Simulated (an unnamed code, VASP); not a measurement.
**One calculation of Si, two programs**

Contents of POSCAR:

```
Si
1.0
   -0.3815112600      1.9002978700      1.9720425700
    1.6960999500      0.0269397800      1.5635915300
    1.9685575700      1.7643044500     -0.2455178400
Si
1
Direct
    0.0000000000      0.0000000000      0.0000000000
```

Contents of INCAR.step1:

```
PREC     = Accurate       # precision mode
ENCUT    = 400            # plane-wave cutoff, eV
EDIFF    = 1E-5           # SCF threshold, eV
ISMEAR   = -1             # smearing method
SIGMA    = 0.05           # smearing width, eV
LREAL    = F              # projectors in reciprocal space
LASPH    = T              # aspherical terms in the spheres
NELM     = 120            # most SCF steps
ALGO     = Normal         # electronic algorithm
ISIF     = 2              # what is computed and relaxed
LWAVE    = T              # write WAVECAR
LCHARG   = F              # write CHGCAR
GGA      = PE             # functional
NBANDS   = 8              # bands
GGA_COMPAT= F
```

Contents of INCAR.step2:

```
PREC     = Accurate       # precision mode
ENCUT    = 400            # plane-wave cutoff, eV
EDIFF    = 1E-6           # SCF threshold, eV
ISMEAR   = -1             # smearing method
SIGMA    = 0.05           # smearing width, eV
LREAL    = F              # projectors in reciprocal space
LASPH    = T              # aspherical terms in the spheres
NELM     = 120            # most SCF steps
ALGO     = Normal         # electronic algorithm
ISIF     = 2              # what is computed and relaxed
LWAVE    = F              # write WAVECAR
LCHARG   = F              # write CHGCAR
GGA      = PE             # functional
LHFCALC  = T              # exact exchange
AEXX     = 0.25           # exact-exchange fraction
HFSCREEN = 0.3            # screening, 1/A
PRECFOCK = Normal       
ISTART   = 1            
NBANDS   = 8              # bands
GGA_COMPAT= F
```

File KPOINTS:

```
Automatic mesh
0
Gamma
  5 7 6
```

File input:

```
crystal:
  lattice:
    - [-0.38151126, 1.90029787, 1.97204257]
    - [1.69609995, 0.02693978, 1.56359153]
    - [1.96855757, 1.76430445, -0.24551784]
  atoms:
    - { symbol: Si, position: [0.0, 0.0, 0.0] }
hamiltonian:
  xc: { exchange: pbe, correlation: pbe, exx: { coeff: 0.25, omega: 0.3 } }
  pseudopotentials: { kind: paw }
kpoints:
  mp_grid: { grid: [5, 7, 6] }
scf:
  occupations: { method: fermi_dirac, width: 0.05 }
output:
  forces: true
  stress: true
  eigenvalues: true
```

Alike in both runs: task single point; functional PBE-based screened hybrid with a share of 0.25 of exact exchange and HFSCREEN = 0.3; k mesh 5 × 7 × 6; occupations fermi-dirac, width 0.05 eV; no spin polarisation.

|  | VASP | unnamed code |
| --- | --- | --- |
| version | VASP 6.6.1 | unnamed code |
| potentials or method | VASP PAW PBE potentials, release 64 (Si) | unnamed-code PAW |
| plane-wave cutoff (eV) | 400 | 420 |
| valence electrons in the cell | 4 | 4 |

```csv
,VASP,unnamed code,unnamed code less VASP
gap on the k mesh at the Fermi level (eV),none,none,-
pressure (GPa),12.0,12.4,+0.42
"traceless stress, the component that is largest in VASP (GPa)",11.37,11.66,+0.292
```

VASP's potentials were made for PBE, not for PBE-based screened hybrid. A gap of «none» marks a metal or a gap that the smearing closes.

The k mesh is coarse, so the values compare programs but aren't converged.

Run times:

- unnamed code: 39 s of wall time on 1 NVIDIA H100 GPU, with 2 threads of an AMD EPYC 7R13 (Zen 3).

Each run was timed once on a host shared with other jobs, which can slow it. A time includes anything else that the run computed. The unnamed code was a development build.
